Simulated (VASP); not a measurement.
The system is InAs.

```xyz
2
Lattice="4.7312 0.0000 0.0000 -2.3656 4.0974 0.0000 0.0000 0.0000 2.9109" Properties=species:S:1:pos:R:3 pbc="T T T"
In    0.0000    0.0000    0.0000
As    2.3656    1.3658    0.0000
```

| Property | Result |
| --- | --- |
| Program | VASP 6.6.1 |
| Task | relaxation of cell and atoms |
| Functional | PBEsol-based global hybrid with 25 % exact exchange |
| Potentials or basis | VASP PAW PBE potentials, release 64 (In_d, As) |
| Cutoff | 600 eV |
| k mesh | 4 × 4 × 5 |
| Occupations | fermi-dirac, width 0.05 eV |
| Spin | no spin polarisation |

At the start: pressure -1.8 GPa; volume 28.21 Å³/atom.

Task: Where does the relaxation end?

Result: Over 8 steps the energy falls by 20.8 meV/atom and the volume is 27.13 Å³/atom (-3.8 %); space group P-6m2 (No. 187, to 0.1 Å) before and after.

The path:
| step | energy change (eV) | largest force (eV/Å) | pressure (GPa) | volume (Å³) |
| --- | --- | --- | --- | --- |
| 1 | 0.0000 | 0.0423 | -1.84 | 56.43 |
| 2 | -0.0397 | 0.0035 | 0.56 | 53.78 |
| 3 | -0.0416 | 0.0038 | 0.10 | 54.19 |
| 4 | -0.0416 | 0.0045 | 0.05 | 54.24 |
| 5 | -0.0416 | 0.0023 | -0.06 | 54.34 |
| 6 | -0.0416 | 0.0029 | -0.04 | 54.32 |
| 7 | -0.0416 | 0.0031 | -0.03 | 54.31 |
| 8 | -0.0416 | 0.0013 | 0.01 | 54.27 |

Final structure:
```cif
data_structure
_symmetry_space_group_name_H-M 'P 1'
_symmetry_Int_Tables_number 1
_cell_length_a 4.7307
_cell_length_b 4.7307
_cell_length_c 2.7973
_cell_angle_alpha 90.000
_cell_angle_beta 90.000
_cell_angle_gamma 119.899
_cell_volume 54.27
loop_
_atom_site_label
_atom_site_type_symbol
_atom_site_fract_x
_atom_site_fract_y
_atom_site_fract_z
_atom_site_occupancy
In1 In 0.99976 0.00024 0.00000 1
As1 As 0.66691 0.33309 0.00000 1
```

Caveat: the k points lie up to 0.45 Å⁻¹ apart in the final cell, too coarse for converged energies and pressures of a metal; the PAW data sets were made with another functional, which shifts forces and pressure a little.

The VASP run behind this (2 atoms in its input) took 78 min (wall time) on 2 MPI ranks of Intel Xeon Platinum 8488C (Sapphire Rapids). The command was `mpirun -np 2 vasp_std > vasp.out`. The host was shared with other jobs.
